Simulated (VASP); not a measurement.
# Cu in VASP: notebook

Cu is run at these levels: r2SCAN; tasks: single point.

Everything below comes from runs of VASP 6.6.1. Logs are shortened: lines on timing, memory, paths and dates and some standing lists are left out, and cuts for length are marked.

## 1. The cell of the first run

Symmetry: Fm-3m, No. 225, cubic system. The conventional cell has a = 3.507 Å, b = 3.507 Å, c = 3.507 Å, α = 90.00°, β = 90.00°, γ = 90.00°. Within 3.3 Å of Cu (site symmetry m-3m) lie 12 Cu at 2.48 Å.

## 2. Single point, r2SCAN (strain -0.030 along x and y, -0.030 along z)

The input, POSCAR:

```
Cu
1.0
    0.0000000000      1.7532750000      1.7532750000
    1.7532750000      0.0000000000      1.7532750000
    1.7532750000      1.7532750000      0.0000000000
Cu
1
Direct
    0.0000000000      0.0000000000      0.0000000000
```

The input, INCAR.step1:

```
SYSTEM = Cu
PREC = Accurate ; ENCUT = 520
ISMEAR = 0 ; SIGMA = 0.15
LREAL = .False. ; LASPH = .True.
NELM = 100 ; NBANDS = 12
GGA = PE ; ALGO = Normal
EDIFF = 1E-4 ; LWAVE = .True.
LCHARG = .False.
```

The input, INCAR.step2:

```
SYSTEM = Cu
PREC = Accurate ; ENCUT = 520
EDIFF = 1E-6 ; ISMEAR = 0
SIGMA = 0.15 ; LREAL = .False.
LASPH = .True. ; NELM = 100
ALGO = Normal ; ISIF = 2
LWAVE = .False. ; LCHARG = .True.
METAGGA = R2SCAN ; LMIXTAU = .True.
LELF = .True. ; LVHAR = .True.
NBANDS = 12 ; ISTART = 1
```

The input, KPOINTS:

```
Automatic mesh
0
Gamma
  22 22 22
  0 0 0
```

Potentials or basis: VASP PAW PBE potentials, release 64 (Cu).

Started as:

```
$ cat potpaw_PBE.64/Cu/POTCAR > POTCAR
$ cp INCAR.step1 INCAR
$ mpirun -np 1 vasp_std > vasp.out
$ cp INCAR.step2 INCAR
$ mpirun -np 1 vasp_std > vasp.out
```

OUTCAR:

```text
SYSTEM = Cu
   PREC = Accurate
   ENCUT = 520
   EDIFF = 1E-6
   ISMEAR = 0
   LREAL = .False.
   LASPH = .True.
   NELM = 100
   ISIF = 2
   METAGGA = R2SCAN
   ISTART = 1

 ion  position               nearest neighbor table
   1  0.000  0.000  0.000-

  LATTYP: Found a face centered cubic cell.
 ALAT       =     3.5065500000

  Lattice vectors:

 A1 = (   0.0000000000,   1.7532750000,   1.7532750000)
 A2 = (   1.7532750000,   0.0000000000,   1.7532750000)
 A3 = (   1.7532750000,   1.7532750000,   0.0000000000)

Analysis of symmetry for initial positions (statically):
=====================================================================
 Subroutine PRICEL returns:
 Original cell was already a primitive cell.

 Routine SETGRP: Setting up the symmetry group for a
 face centered cubic supercell.

 Subroutine GETGRP returns: Found 48 space group operations
 (whereof 48 operations were pure point group operations)
 out of a pool of 48 trial point group operations.

The static configuration has the point symmetry O_h .

Analysis of symmetry for dynamics (positions and initial velocities):
=====================================================================
 Subroutine PRICEL returns:
 Original cell was already a primitive cell.

 Routine SETGRP: Setting up the symmetry group for a
 face centered cubic supercell.

 Subroutine GETGRP returns: Found 48 space group operations
 (whereof 48 operations were pure point group operations)
 out of a pool of 48 trial point group operations.

The dynamic configuration has the point symmetry O_h .

 Subroutine INISYM returns: Found 48 space group operations
 (whereof 48 operations are pure point group operations),
 and found     1 'primitive' translations

----------------------------------------------------------------------------------------

                                     Primitive cell

  volume of cell :      10.7790

  direct lattice vectors                    reciprocal lattice vectors
     0.000000000  1.753275000  1.753275000    -0.285180591  0.285180591  0.285180591
     1.753275000  0.000000000  1.753275000     0.285180591 -0.285180591  0.285180591
     1.753275000  1.753275000  0.000000000     0.285180591  0.285180591 -0.285180591

  length of vectors
     2.479505284  2.479505284  2.479505284     0.493947272  0.493947272  0.493947272

  position of ions in fractional coordinates (direct lattice)
     0.000000000  0.000000000  0.000000000

  ion indices of the primitive-cell ions
   primitive index   ion index
                 1           1

----------------------------------------------------------------------------------------

 KPOINTS: Automatic mesh

Automatic generation of k-mesh.
 Grid dimensions read from file:
 generate k-points for:   22   22   22

 Generating k-lattice:

  Cartesian coordinates                     Fractional coordinates (reciprocal lattice)
    -0.012962754  0.012962754  0.012962754     0.045454545  0.000000000  0.000000000
     0.012962754 -0.012962754  0.012962754     0.000000000  0.045454545  0.000000000
     0.012962754  0.012962754 -0.012962754     0.000000000  0.000000000  0.045454545

  Length of vectors
     0.022452149  0.022452149  0.022452149

  Shift w.r.t. Gamma in fractional coordinates (k-lattice)
     0.000000000  0.000000000  0.000000000

 Subroutine IBZKPT returns following result:
 ===========================================

 Found    328 irreducible k-points:

 Following reciprocal coordinates:
            Coordinates               Weight
  0.000000  0.000000  0.000000      1.000000
  0.045455  0.000000  0.000000      8.000000
  0.090909  0.000000  0.000000      8.000000
  0.136364  0.000000  0.000000      8.000000
  0.181818  0.000000  0.000000      8.000000
  0.227273  0.000000  0.000000      8.000000
[... 16 lines left out ...]
  0.500000  0.045455  0.000000     24.000000
 -0.454545  0.045455  0.000000     24.000000
 [... further k-points ...]
   k-points           NKPTS =    328   k-points in BZ     NKDIM =    328   number of bands    NBANDS=     12
[... 41 lines left out ...]
  ---------------------------------------------------
  ext. energy  EPLUGINS =         0.00000000
  ---------------------------------------------------
  free energy    TOTEN  =       -10.80346732 eV

  energy without entropy =      -10.80093624  energy(sigma->0) =      -10.80220178

 E-fermi :   8.5932     XC(G=0): -14.3701

 val. band max:        8.5621730763   @ k =   0.4545   0.2727   0.0000
 cond. band min:       8.6052048933   @ k =   0.5000   0.3182   0.1364
 fundamental gap:      0.0430318170
 Fermi energy:         8.5931771499

 k-point     1 :       0.0000    0.0000    0.0000
  band No.  band energies     occupation
      1      -1.8361      2.00000
      2       5.1381      2.00000
      3       5.1382      2.00000
      4       5.1382      2.00000
      5       6.0804      2.00000
      6       6.0804      2.00000
      7      32.7132      0.00000
      8      36.4881      0.00000
      9      36.4881      0.00000
     10      36.4883      0.00000
     11      38.9914      0.00000
     12      38.9915      0.00000

 k-point     2 :       0.0455    0.0000    0.0000
  band No.  band energies     occupation
      1      -1.7524      2.00000
      2       5.1184      2.00000
      3       5.1550      2.00000
      4       5.1551      2.00000
      5       6.0734      2.00000
      6       6.0734      2.00000
      7      32.3860      0.00000
      8      35.1728      0.00000
      9      36.1981      0.00000
     10      36.1982      0.00000
     11      39.3905      0.00000
     12      39.3905      0.00000

 k-point     3 :       0.0909    0.0000    0.0000
  band No.  band energies     occupation
      1      -1.5034      2.00000
      2       5.0629      2.00000
      3       5.2011      2.00000
      4       5.2012      2.00000
      5       6.0566      2.00000
      6       6.0566      2.00000
      7      30.9169      0.00000
      8      34.0312      0.00000
      9      35.6225      0.00000
     10      35.6226      0.00000
     11      40.2626      0.00000
     12      40.2627      0.00000
[... 286 lines left out ...]
 k-point    23 :       0.5000    0.0455    0.0000
  band No.  band energies     occupation
      1       2.8267      2.00000
      2       5.0504      2.00000
      3       5.1123      2.00000
      4       6.3520      2.00000
      5       6.7575      2.00000
      6       7.6719      2.00000
      7      13.1336      0.00000
      8      30.6402      0.00000
      9      32.4462      0.00000
     10      32.5589      0.00000
     11      36.8977      0.00000
     12      37.0302      0.00000

 k-point    24 :      -0.4545    0.0455    0.0000
  band No.  band energies     occupation
      1       2.8128      2.00000
      2       5.0583      2.00000
      3       5.1127      2.00000
      4       6.3312      2.00000
      5       6.7218      2.00000
      6       7.5762      2.00000
      7      13.3334      0.00000
      8      30.5148      0.00000
      9      32.3900      0.00000
     10      32.9373      0.00000
     11      36.5186      0.00000
     12      37.3101      0.00000

 [... further k-points ...]

------------------------ aborting loop because EDIFF is reached ----------------------------------------

  FORCE on cell =-STRESS in cart. coord.  units (eV):
  Direction    XX          YY          ZZ          XY          YZ          ZX
  --------------------------------------------------------------------------------------
  -------------------------------------------------------------------------------------
  Total        0.8032576      0.8032576      0.8032576     -0.0000000      0.0000000      0.0000000
  in kB      119.3947692    119.3947692    119.3947692     -0.0000000      0.0000000      0.0000000
  external PRESSURE =     119.3947692 kB  Pullay stress =       0.0000000 kB

 VOLUME and BASIS-vectors are now :
 -----------------------------------------------------------------------------
  energy-cutoff  :      520.00
  volume of cell :       10.78
      direct lattice vectors                 reciprocal lattice vectors
     0.000000000  1.753275000  1.753275000    -0.285180591  0.285180591  0.285180591
     1.753275000  0.000000000  1.753275000     0.285180591 -0.285180591  0.285180591
     1.753275000  1.753275000  0.000000000     0.285180591  0.285180591 -0.285180591

 POSITION                                       TOTAL-FORCE (eV/Angst)
 -----------------------------------------------------------------------------------
      0.00000      0.00000      0.00000         0.000000     -0.000000      0.000000
 -----------------------------------------------------------------------------------
    total drift:                                0.000000      0.000000     -0.000000

  FREE ENERGIE OF THE ION-ELECTRON SYSTEM (eV)
  ---------------------------------------------------
  free  energy   TOTEN  =       -10.8034673174 eV

  energy  without entropy=      -10.8009362380  energy(sigma->0) =      -10.80220178
```

It took 2.8 min on 1 thread of Intel Xeon 8259CL, shared host; peak memory 0.15 GiB.

What came out:

* Free energy: -10.8035 eV
* Pressure: 11.9 GPa
* Band gap on the k mesh: zero (an odd number of electrons rules out a gap without spin polarisation)

Levels at points of the mesh, in eV from the Fermi level:
```csv
k point,band 4,band 5,band 6,band 7,band 8,band 9
"(0.00, 0.00, 0.00)",-3.45,-2.51,-2.51,24.12,27.89,27.89
"(0.50, 0.00, 0.00)",-1.84,-1.84,-1.35,4.45,22.58,24.64
"(0.50, 0.50, 0.00)",-1.66,-1.66,1.51,8.09,14.51,14.51
```

Caveat: the cell differs from its parent crystal (strain -0.030 along x and y, -0.030 along z); the cell stands under pressure; the PAW data sets were made with another functional, which shifts forces and pressure a little.

## 3. Single point, r2SCAN (strain +0.030 along x and y, +0.030 along z)

The input, POSCAR:

```
Cu
1.0
    0.0000000000      1.8617250000      1.8617250000
    1.8617250000      0.0000000000      1.8617250000
    1.8617250000      1.8617250000      0.0000000000
Cu
1
Direct
    0.0000000000      0.0000000000      0.0000000000
```

The input, INCAR.step1:

```
PREC     = Accurate       # precision mode
ENCUT    = 520            # plane-wave cutoff, eV
ISMEAR   = 0              # smearing method
SIGMA    = 0.15           # smearing width, eV
LREAL    = F              # projectors in reciprocal space
LASPH    = T              # aspherical terms in the spheres
NELM     = 60             # most SCF steps
NBANDS   = 12             # bands
GGA      = PE             # functional
ALGO     = Normal         # electronic algorithm
EDIFF    = 1E-4           # SCF threshold, eV
LWAVE    = T              # write WAVECAR
LCHARG   = F              # write CHGCAR
```

The input, INCAR.step2:

```
PREC     = Accurate       # precision mode
ENCUT    = 520            # plane-wave cutoff, eV
EDIFF    = 1E-6           # SCF threshold, eV
ISMEAR   = 0              # smearing method
SIGMA    = 0.15           # smearing width, eV
LREAL    = F              # projectors in reciprocal space
LASPH    = T              # aspherical terms in the spheres
NELM     = 60             # most SCF steps
ALGO     = Normal         # electronic algorithm
ISIF     = 2              # what is computed and relaxed
LWAVE    = F              # write WAVECAR
LCHARG   = F              # write CHGCAR
METAGGA  = R2SCAN         # meta-GGA
LMIXTAU  = T            
NBANDS   = 12             # bands
ISTART   = 1
```

The input, KPOINTS:

```
Automatic mesh
0
Gamma
  22 22 22
```

Potentials or basis: VASP PAW PBE potentials, release 64 (Cu).

Started as:

```
$ cat potpaw_PBE.64/Cu/POTCAR > POTCAR
$ cp INCAR.step1 INCAR
$ mpirun -np 1 vasp_std > vasp.out
$ cp INCAR.step2 INCAR
$ mpirun -np 1 vasp_std > vasp.out
```

It took 3.5 min on 1 thread of Intel Xeon 8259CL, shared host; peak memory 0.17 GiB.

The run converged. Its results:

```yaml
Free_energy: -10.7611 eV
Pressure: -14.0 GPa
Band_gap_on_the_k_mesh: zero (an odd number of electrons rules out a gap without spin polarisation)
```

Levels at points of the mesh, in eV from the Fermi level:
```tsv
k point	band 3	band 4	band 5	band 6	band 7	band 8	band 9	band 10
(0.00, 0.00, 0.00)	-2.86	-2.86	-2.16	-2.16	22.65	24.98	24.98	24.98
(0.50, 0.00, 0.00)	-2.90	-1.64	-1.64	-0.77	3.54	21.21	21.75	21.75
(0.50, 0.50, 0.00)	-1.67	-1.51	-1.51	1.66	6.84	13.07	13.07	17.21
```

Caveat: the cell differs from its parent crystal (strain +0.030 along x and y, +0.030 along z); the cell stands under tension; the PAW data sets were made with another functional, which shifts forces and pressure a little.

## 4. Single point, r2SCAN (strain -0.030 along x and y, -0.015 along z)

The input, POSCAR:

```
Cu
1.0
    0.0000000000      1.7532750000      1.7803875000
    1.7532750000      0.0000000000      1.7803875000
    1.7532750000      1.7532750000      0.0000000000
Cu
1
Direct
    0.0000000000      0.0000000000      0.0000000000
```

The input, INCAR.step1:

```
  PREC = Accurate
  ENCUT = 520
  ISMEAR = 0
  SIGMA = 0.15
  LREAL = F
  LASPH = T
  NELM = 100
  NBANDS = 12
  GGA = PE
  ALGO = Normal
  EDIFF = 1E-4
  LWAVE = T
  LCHARG = F
```

The input, INCAR.step2:

```
  PREC = Accurate
  ENCUT = 520
  EDIFF = 1E-6
  ISMEAR = 0
  SIGMA = 0.15
  LREAL = F
  LASPH = T
  NELM = 100
  ALGO = Normal
  ISIF = 2
  LWAVE = F
  LCHARG = F
  METAGGA = R2SCAN
  LMIXTAU = T
  NBANDS = 12
  ISTART = 1
```

The input, KPOINTS:

```
regular mesh
0
Gamma
  22 22 22
```

Started as:

```
$ cat potpaw_PBE.64/Cu/POTCAR > POTCAR
$ cp INCAR.step1 INCAR
$ mpirun -np 1 vasp_std > vasp.out
$ cp INCAR.step2 INCAR
$ mpirun -np 1 vasp_std > vasp.out
```

It took 8 min on 1 thread of Intel Xeon 8259CL, shared host; peak memory 0.22 GiB.

It converged, with:

- Free energy: -10.8141 eV
- Pressure: 8.8 GPa
- Band gap on the k mesh: zero (an odd number of electrons rules out a gap without spin polarisation)

Stress tensor (GPa, compression positive):
```
9.15 0.00 0.00
0.00 9.15 0.00
0.00 0.00 8.06
```

Levels at points of the mesh, in eV from the Fermi level:
```tsv
k point	band 3	band 4	band 5	band 6	band 7	band 8	band 9	band 10
(0.00, 0.00, 0.00)	-3.37	-3.37	-2.52	-2.44	24.00	27.57	27.69	27.69
(0.50, 0.00, 0.00)	-3.41	-1.83	-1.80	-1.29	4.37	22.40	24.18	24.66
(0.50, 0.50, 0.00)	-1.85	-1.65	-1.65	1.28	7.69	14.65	14.65	19.16
(0.50, 0.00, 0.50)	-1.85	-1.67	-1.62	1.65	8.12	14.24	14.25	18.82
```

Caveat: the cell differs from its parent crystal (strain -0.030 along x and y, -0.015 along z); the cell stands under pressure; the PAW data sets were made with another functional, which shifts forces and pressure a little.

## 5. Single point, r2SCAN (strain -0.030 along x and y, +0.000 along z)

The input, POSCAR:

```
Cu
1.0
    0.0000000000      1.7532750000      1.8075000000
    1.7532750000      0.0000000000      1.8075000000
    1.7532750000      1.7532750000      0.0000000000
Cu
1
Direct
    0.0000000000      0.0000000000      0.0000000000
```

The input, INCAR.step1:

```
SYSTEM = Cu
PREC = Accurate
ENCUT = 520
ISMEAR = 0
SIGMA = 0.15
LREAL = .FALSE.
LASPH = .TRUE.
NELM = 60
NBANDS = 12
GGA = PE
ALGO = Normal
EDIFF = 1E-4
LWAVE = .TRUE.
LCHARG = .FALSE.
```

The input, INCAR.step2:

```
SYSTEM = Cu
PREC = Accurate
ENCUT = 520
EDIFF = 1E-6
ISMEAR = 0
SIGMA = 0.15
LREAL = .FALSE.
LASPH = .TRUE.
NELM = 60
ALGO = Normal
ISIF = 2
LWAVE = .FALSE.
LCHARG = .FALSE.
METAGGA = R2SCAN
LMIXTAU = .TRUE.
NBANDS = 12
ISTART = 1
```

The input, KPOINTS:

```
Automatic mesh
0
G
  22 22 22
  0 0 0
```

Started as:

```
$ cat potpaw_PBE.64/Cu/POTCAR > POTCAR
$ cp INCAR.step1 INCAR
$ mpirun -np 1 vasp_std > vasp.out
$ cp INCAR.step2 INCAR
$ mpirun -np 1 vasp_std > vasp.out
```

It took 7.3 min on 1 thread of Intel Xeon 8259CL, shared host; peak memory 0.22 GiB.

The run converged. Its results:

```yaml
Free_energy: -10.8208 eV
Pressure: 5.8 GPa
Band_gap_on_the_k_mesh: zero (an odd number of electrons rules out a gap without spin polarisation)
```

Stress tensor (GPa, compression positive):
```
6.56 0.00 0.00
0.00 6.56 0.00
0.00 0.00 4.33
```

Levels at points of the mesh, in eV from the Fermi level:
```tsv
k point	band 3	band 4	band 5	band 6	band 7	band 8	band 9	band 10
(0.00, 0.00, 0.00)	-3.29	-3.29	-2.53	-2.37	23.90	27.27	27.48	27.48
(0.50, 0.00, 0.00)	-3.31	-1.83	-1.77	-1.24	4.29	22.08	23.89	24.68
(0.50, 0.50, 0.00)	-1.83	-1.64	-1.64	1.07	7.31	14.78	14.78	19.21
(0.50, 0.00, 0.50)	-1.84	-1.69	-1.57	1.78	8.15	13.99	14.02	18.56
```

Caveat: the cell differs from its parent crystal (strain -0.030 along x and y, +0.000 along z); the cell stands under pressure; the PAW data sets were made with another functional, which shifts forces and pressure a little.

## 6. Single point, r2SCAN (strain -0.015 along x and y, -0.030 along z)

The input, POSCAR:

```
Cu
1.0
    0.0000000000      1.7803875000      1.7532750000
    1.7803875000      0.0000000000      1.7532750000
    1.7803875000      1.7803875000      0.0000000000
Cu
1
Direct
    0.0000000000      0.0000000000      0.0000000000
```

Edit INCAR.step1 of step 5 so:

```diff
@@ -7,3 +7,3 @@
 LASPH = .TRUE.
-NELM = 60
+NELM = 100
 NBANDS = 12
```

Edit INCAR.step2 of step 5 so:

```diff
@@ -8,3 +8,3 @@
 LASPH = .TRUE.
-NELM = 60
+NELM = 100
 ALGO = Normal
```

KPOINTS is that of step 5.

Potentials or basis: VASP PAW PBE potentials, release 64 (Cu).

Started as:

```
$ cat potpaw_PBE.64/Cu/POTCAR > POTCAR
$ cp INCAR.step1 INCAR
$ mpirun -np 1 vasp_std > vasp.out
$ cp INCAR.step2 INCAR
$ mpirun -np 1 vasp_std > vasp.out
```

It took 7.8 min on 1 thread of Intel Xeon 8259CL, shared host; peak memory 0.22 GiB.

It converged, with:

| Property | Result |
| --- | --- |
| Free energy | -10.8221 eV |
| Pressure | 5.6 GPa |
| Band gap on the k mesh | zero (an odd number of electrons rules out a gap without spin polarisation) |

Stress tensor (GPa, compression positive):
```
5.29 0.00 0.00
0.00 5.29 0.00
0.00 0.00 6.23
```

Levels at points of the mesh, in eV from the Fermi level:
```
           k point  band 2  band 3  band 4  band 5  band 6  band 7  band 8  band 9  band 10  band 11
(0.00, 0.00, 0.00)   -3.37   -3.37   -3.29   -2.48   -2.40   23.88   27.37   27.37    27.48    29.82
(0.50, 0.00, 0.00)   -3.43   -3.35   -1.81   -1.78   -1.24    4.29   22.30   23.86    24.46    26.75
(0.50, 0.50, 0.00)   -4.93   -1.83   -1.63   -1.63    1.78    8.15   13.99   13.99    18.55    21.97
(0.50, 0.00, 0.50)   -4.92   -1.83   -1.66   -1.61    1.42    7.73   14.38   14.39    18.88    22.33
```

Caveat: the cell differs from its parent crystal (strain -0.015 along x and y, -0.030 along z); the cell stands under pressure; the PAW data sets were made with another functional, which shifts forces and pressure a little.

## 7. The runs side by side

```csv
cell,gap on the mesh (eV),pressure (GPa)
"a = 2.480 Å, angles 60.0°, 1 atom",none,11.9
"a = 2.633 Å, angles 60.0°, 1 atom",none,-14.0
"a = 2.499, b = 2.499, c = 2.480 Å, angles 60.3, 60.3, 59.5°, 1 atom",none,8.8
"a = 2.518, b = 2.518, c = 2.480 Å, angles 60.5, 60.5, 59.0°, 1 atom",none,5.8
"a = 2.499, b = 2.499, c = 2.518 Å, angles 59.7, 59.7, 60.5°, 1 atom",none,5.6
```

Alike in all rows: task single point; level r2SCAN; potentials or basis VASP PAW PBE potentials, release 64 (Cu); no spin polarisation; k mesh 22 × 22 × 22; cutoff (eV) 520; smearing gaussian 0.15 eV.

Caveats: the PAW data sets were made with another functional, which shifts forces and pressure a little; the cell stands under pressure (at least some runs); the cell stands under tension (at least some runs).

Total energies depend on the potentials used, so only differences within one code and one set of settings carry meaning.

The gap in the log of VASP goes by the Fermi energy; the results here count the filled bands.